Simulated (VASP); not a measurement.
# Mo (Im-3m) in VASP: further runs

Runs on Mo. Level: PBE. Tasks: single point, relaxation of cell and atoms.

Everything below comes from runs of VASP 6.6.1. Logs are shortened: lines on timing, memory, paths and dates and some standing lists are left out, and cuts for length are marked.

**1. The cell of the first run**

It takes space group Im-3m (No. 229, cubic). The conventional cell has a = 3.099 Å, b = 3.099 Å, c = 3.099 Å, α = 90.00°, β = 90.00°, γ = 90.00°. Within 3.5 Å of Mo (site symmetry m-3m) lie 14 Mo at 2.68 to 3.10 Å.

**2. Single point, PBE**

The input, INCAR:

```
PREC = Accurate ; ENCUT = 500
EDIFF = 1E-6 ; ISMEAR = 0
SIGMA = 0.1 ; LREAL = False
LASPH = True ; NELM = 120
ALGO = Normal ; ISIF = 2
LWAVE = False ; LCHARG = True
GGA = PE ; LELF = True
LVHAR = True ; NBANDS = 13
GGA_COMPAT = False
```

The input, KPOINTS:

```
regular mesh
0
Gamma
  8 8 8
```

The input, POSCAR:

```
Mo
1.0
   -1.5496733214      1.5496733214      1.5496733214
    1.5496733214     -1.5496733214      1.5496733214
    1.5496733214      1.5496733214     -1.5496733214
Mo
1
Direct
    0.0000000000      0.0000000000      0.0000000000
```

Potentials or basis: VASP PAW PBE potentials, release 64 (Mo_sv).

Run with:

```console
> cat potpaw_PBE.64/Mo_sv/POTCAR > POTCAR
> mpirun -np 1 vasp_std > vasp.out
```

OUTCAR:

```text
PREC = Accurate
   ENCUT = 500
   EDIFF = 1E-6
   ISMEAR = 0
   LREAL = False
   LASPH = True
   NELM = 120
   ISIF = 2
   GGA = PE

 ion  position               nearest neighbor table
   1  0.000  0.000  0.000-

  LATTYP: Found a body centered cubic cell.
 ALAT       =     3.0993466428

  Lattice vectors:

 A1 = (  -1.5496733214,   1.5496733214,   1.5496733214)
 A2 = (   1.5496733214,  -1.5496733214,   1.5496733214)
 A3 = (   1.5496733214,   1.5496733214,  -1.5496733214)

Analysis of symmetry for initial positions (statically):
=====================================================================
 Subroutine PRICEL returns:
 Original cell was already a primitive cell.

 Routine SETGRP: Setting up the symmetry group for a
 body centered cubic supercell.

 Subroutine GETGRP returns: Found 48 space group operations
 (whereof 48 operations were pure point group operations)
 out of a pool of 48 trial point group operations.

The static configuration has the point symmetry O_h .

Analysis of symmetry for dynamics (positions and initial velocities):
=====================================================================
 Subroutine PRICEL returns:
 Original cell was already a primitive cell.

 Routine SETGRP: Setting up the symmetry group for a
 body centered cubic supercell.

 Subroutine GETGRP returns: Found 48 space group operations
 (whereof 48 operations were pure point group operations)
 out of a pool of 48 trial point group operations.

The dynamic configuration has the point symmetry O_h .

 Subroutine INISYM returns: Found 48 space group operations
 (whereof 48 operations are pure point group operations),
 and found     1 'primitive' translations

----------------------------------------------------------------------------------------

                                     Primitive cell

  volume of cell :      14.8861

  direct lattice vectors                    reciprocal lattice vectors
    -1.549673321  1.549673321  1.549673321     0.000000000  0.322648647  0.322648647
     1.549673321 -1.549673321  1.549673321     0.322648647  0.000000000  0.322648647
     1.549673321  1.549673321 -1.549673321     0.322648647  0.322648647  0.000000000

  length of vectors
     2.684112928  2.684112928  2.684112928     0.456294092  0.456294092  0.456294092

  position of ions in fractional coordinates (direct lattice)
     0.000000000  0.000000000  0.000000000

  ion indices of the primitive-cell ions
   primitive index   ion index
                 1           1

----------------------------------------------------------------------------------------

 KPOINTS: regular mesh

Automatic generation of k-mesh.
 Grid dimensions read from file:
 generate k-points for:    8    8    8

 Generating k-lattice:

  Cartesian coordinates                     Fractional coordinates (reciprocal lattice)
     0.000000000  0.040331081  0.040331081     0.125000000  0.000000000  0.000000000
     0.040331081  0.000000000  0.040331081     0.000000000  0.125000000  0.000000000
     0.040331081  0.040331081  0.000000000     0.000000000  0.000000000  0.125000000

  Length of vectors
     0.057036762  0.057036762  0.057036762

  Shift w.r.t. Gamma in fractional coordinates (k-lattice)
     0.000000000  0.000000000  0.000000000

 Subroutine IBZKPT returns following result:
 ===========================================

 Found     29 irreducible k-points:

 Following reciprocal coordinates:
            Coordinates               Weight
  0.000000  0.000000  0.000000      1.000000
  0.125000  0.000000  0.000000     12.000000
  0.250000  0.000000  0.000000     12.000000
  0.375000  0.000000  0.000000     12.000000
  0.500000  0.000000  0.000000      6.000000
  0.125000  0.125000  0.000000     24.000000
[... 16 lines left out ...]
 -0.250000  0.250000  0.250000      6.000000
 -0.375000  0.375000  0.250000     24.000000
 [... further k-points ...]
   k-points           NKPTS =     29   k-points in BZ     NKDIM =     29   number of bands    NBANDS=     13
   number of dos      NEDOS =    301   number of ions     NIONS =      1
   total plane-waves  NPLWV =   8000
   dimension x,y,z NGX =    20 NGY =   20 NGZ =   20
   dimension x,y,z NGXF=    40 NGYF=   40 NGZF=   40
   ions per type =               1
   NGX,Y,Z   is equivalent  to a cutoff of  12.39, 12.39, 12.39 a.u.
   NGXF,Y,Z  is equivalent  to a cutoff of  24.77, 24.77, 24.77 a.u.
 SYSTEM =  unknown system
   PREC   = accura    normal or accurate (medium, high low for compatibility)
   ISTART =      0    job   : 0-new  1-cont  2-samecut
   ICHARG =      2    charge: 1-file 2-atom 10-const
   ISPIN  =      1    spin polarized calculation?
   LNONCOLLINEAR =      F non collinear calculations
   LSORBIT =      F    spin-orbit coupling
   LASPH  =      T    aspherical Exc in radial PAW
   ENCUT  =  500.0 eV  36.75 Ry    6.06 a.u.   4.89  4.89  4.89*2*pi/ulx,y,z
   NELM   =    120;   NELMIN=  2; NELMDL= -5     # of ELM steps
   EDIFF  = 0.1E-05   stopping-criterion for ELM
   LREAL  =      F    real-space projection
   EDIFFG = 0.1E-04   stopping-criterion for IOM
   NSW    =      0    number of steps for IOM
   IBRION =     -1    ionic relax: 0-MD 1-quasi-New 2-CG
   NFREE  =      0    steps in history (QN), initial steepest desc. (CG)
   ISIF   =      2    stress and relaxation
   ISYM   =      2    0-nonsym 1-usesym 2-fastsym
   POTIM  = 0.5000    time-step for ionic-motion
   TEBEG  =    0.0;   TEEND  =   0.0 temperature during run
   PSTRESS=    0.0 pullay stress
   NELECT =      14.0000    total number of electrons
   NUPDOWN=      -1.0000    fix difference up-down
   EMIN   =  10.00;   EMAX   =-10.00  energy-range for DOS
   EFERMI =   0.00;   METHOD = LEGACY
   ISMEAR =     0;   SIGMA  =   0.10  broadening in eV -4-tet -1-fermi 0-gaus
   EFERMI_NEDOS =   21; number of points for ismear=-14 and -15
   IALGO  =     38    algorithm
   IMIX   =      4    mixing-type and parameters
     AMIX     =   0.40;   BMIX     =  1.00
     AMIX_MAG =   1.60;   BMIX_MAG =  1.00
  volume/ion in A,a.u.               =      14.89       100.46
  Fermi-wavevector in a.u.,A,eV,Ry     =   1.603949  3.031025 35.003082  2.572654
  Thomas-Fermi vector in A             =   2.700531
   LORBIT       =      0    0 simple, 1 ext, 2 COOP (PROOUT), +10 PAW based schemes
   GGA     = PE    functional components
   LHFCALC =     F    Hartree Fock is set to
   AEXX    =    0.0000 exact exchange contribution
   IVDW    =     0    specifies the selected vdW correction
   LEPSILON=     F    determine dielectric tensor
   LRPA    =     F    only Hartree local field effects (RPA)
 non-spin polarized calculation
 Gauss-broadening in eV      SIGMA  =   0.10
  energy-cutoff  :      500.00
  volume of cell :       14.89
 maximum number of plane-waves:       386
   NGX =  9   NGY =  9   NGZ =  9

 number of electron      13.9999997 magnetization

 Free energy of the ion-electron system (eV)
  ---------------------------------------------------
  ext. energy  EPLUGINS =         0.00000000
  ---------------------------------------------------
  free energy    TOTEN  =       -10.86220957 eV

  energy without entropy =      -10.85675170  energy(sigma->0) =      -10.85948063

 E-fermi :  13.2927     XC(G=0): -13.6682

 val. band max:       13.2298141791   @ k =  -0.2500   0.2500   0.1250
 cond. band min:      13.4248382074   @ k =  -0.1250   0.1250   0.1250
 fundamental gap:      0.1950240284
 Fermi energy:        13.2927490927

 k-point     1 :       0.0000    0.0000    0.0000
  band No.  band energies     occupation
      1     -47.8941      2.00000
      2     -21.0382      2.00000
      3     -21.0382      2.00000
      4     -21.0382      2.00000
      5       6.0071      2.00000
      6      11.9357      2.00000
      7      11.9357      2.00000
      8      11.9357      2.00000
      9      15.1473      0.00000
     10      15.1473      0.00000
     11      28.2967      0.00000
     12      28.2967      0.00000
     13      28.2967      0.00000

 k-point     2 :       0.1250    0.0000    0.0000
  band No.  band energies     occupation
      1     -47.8480      2.00000
      2     -21.2936      2.00000
      3     -21.1165      2.00000
      4     -21.0404      2.00000
      5       6.7017      2.00000
      6      11.5427      2.00000
      7      11.8376      2.00000
      8      12.6200      2.00000
      9      14.6720      0.00000
     10      15.1644      0.00000
     11      28.7631      0.00000
     12      29.5016      0.00000
     13      29.6023      0.00000

 k-point     3 :       0.2500    0.0000    0.0000
  band No.  band energies     occupation
      1     -47.7352      2.00000
      2     -21.8847      2.00000
      3     -21.3013      2.00000
      4     -21.0460      2.00000
      5       8.0084      2.00000
      6      10.7181      2.00000
      7      11.7698      2.00000
      8      14.5198      0.00000
      9      14.5860      0.00000
     10      15.3181      0.00000
     11      28.4197      0.00000
     12      30.1522      0.00000
     13      32.6948      0.00000

 k-point     4 :       0.3750    0.0000    0.0000
  band No.  band energies     occupation
      1     -47.6201      2.00000
      2     -22.4454      2.00000
      3     -21.4807      2.00000
      4     -21.0519      2.00000
      5       8.0316      2.00000
      6      10.0179      2.00000
      7      13.5116      0.00197
      8      15.1504      0.00000
      9      15.6603      0.00000
     10      17.0458      0.00000
     11      26.4267      0.00000
     12      27.5026      0.00000
     13      33.7233      0.00000

 k-point     5 :       0.5000    0.0000    0.0000
  band No.  band energies     occupation
      1     -47.5717      2.00000
      2     -22.6699      2.00000
      3     -21.5535      2.00000
      4     -21.0543      2.00000
      5       7.7711      2.00000
      6       9.7549      2.00000
      7      15.2060      0.00000
      8      15.2227      0.00000
      9      15.8774      0.00000
     10      18.4948      0.00000
     11      25.4532      0.00000
     12      25.8228      0.00000
     13      31.3814      0.00000
[... 257 lines left out ...]
 k-point    22 :       0.2500    0.2500    0.2500
  band No.  band energies     occupation
      1     -47.5458      2.00000
      2     -21.8706      2.00000
      3     -21.8706      2.00000
      4     -21.8706      2.00000
      5      10.6671      2.00000
      6      10.6671      2.00000
      7      10.6671      2.00000
      8      16.0152      0.00000
      9      16.0152      0.00000
     10      23.5400      0.00000
     11      25.4839      0.00000
     12      25.4839      0.00000
     13      25.4839      0.00000

 k-point    23 :      -0.2500    0.2500    0.2500
  band No.  band energies     occupation
      1     -47.5996      2.00000
      2     -21.9174      2.00000
      3     -21.5880      2.00000
      4     -21.5880      2.00000
      5       9.5805      2.00000
      6      10.4812      2.00000
      7      12.7321      2.00000
      8      12.7321      2.00000
      9      14.3061      0.00000
     10      17.1068      0.00000
     11      28.9429      0.00000
     12      32.3501      0.00000
     13      32.8216      0.00000

 k-point    24 :      -0.3750    0.3750    0.2500
  band No.  band energies     occupation
      1     -47.5018      2.00000
      2     -22.2492      2.00000
      3     -21.7828      2.00000
      4     -21.6376      2.00000
      5       9.1947      2.00000
      6       9.8392      2.00000
      7      12.7206      2.00000
      8      13.6122      0.00001
      9      16.4761      0.00000
     10      18.7680      0.00000
     11      27.8457      0.00000
     12      29.9742      0.00000
     13      30.8942      0.00000

 [... further k-points ...]

------------------------ aborting loop because EDIFF is reached ----------------------------------------

  FORCE on cell =-STRESS in cart. coord.  units (eV):
  Direction    XX          YY          ZZ          XY          YZ          ZX
  --------------------------------------------------------------------------------------
  -------------------------------------------------------------------------------------
  Total        1.7047474      1.7047474      1.7047474      0.0000000     -0.0000000      0.0000000
  in kB      183.4805996    183.4805996    183.4805996      0.0000000     -0.0000000      0.0000000
  external PRESSURE =     183.4805996 kB  Pullay stress =       0.0000000 kB

 VOLUME and BASIS-vectors are now :
 -----------------------------------------------------------------------------
  energy-cutoff  :      500.00
  volume of cell :       14.89
      direct lattice vectors                 reciprocal lattice vectors
    -1.549673321  1.549673321  1.549673321     0.000000000  0.322648647  0.322648647
     1.549673321 -1.549673321  1.549673321     0.322648647  0.000000000  0.322648647
     1.549673321  1.549673321 -1.549673321     0.322648647  0.322648647  0.000000000

 POSITION                                       TOTAL-FORCE (eV/Angst)
 -----------------------------------------------------------------------------------
      0.00000      0.00000      0.00000         0.000000      0.000000     -0.000000
 -----------------------------------------------------------------------------------
    total drift:                                0.000000     -0.000000     -0.000000

  FREE ENERGIE OF THE ION-ELECTRON SYSTEM (eV)
  ---------------------------------------------------
  free  energy   TOTEN  =       -10.8622095695 eV

  energy  without entropy=      -10.8567516992  energy(sigma->0) =      -10.85948063
```

It took 4 s on 1 thread of Intel Xeon 6975P-C, shared host; peak memory 0.13 GiB.

What came out:

* Free energy: -10.8622 eV
* Pressure: 18.3 GPa
* Band gap on the k mesh: zero (band 7 reaches 17.66 eV, above the bottom of band 8 at 11.94 eV)

(Continued in part 2 of 2.)
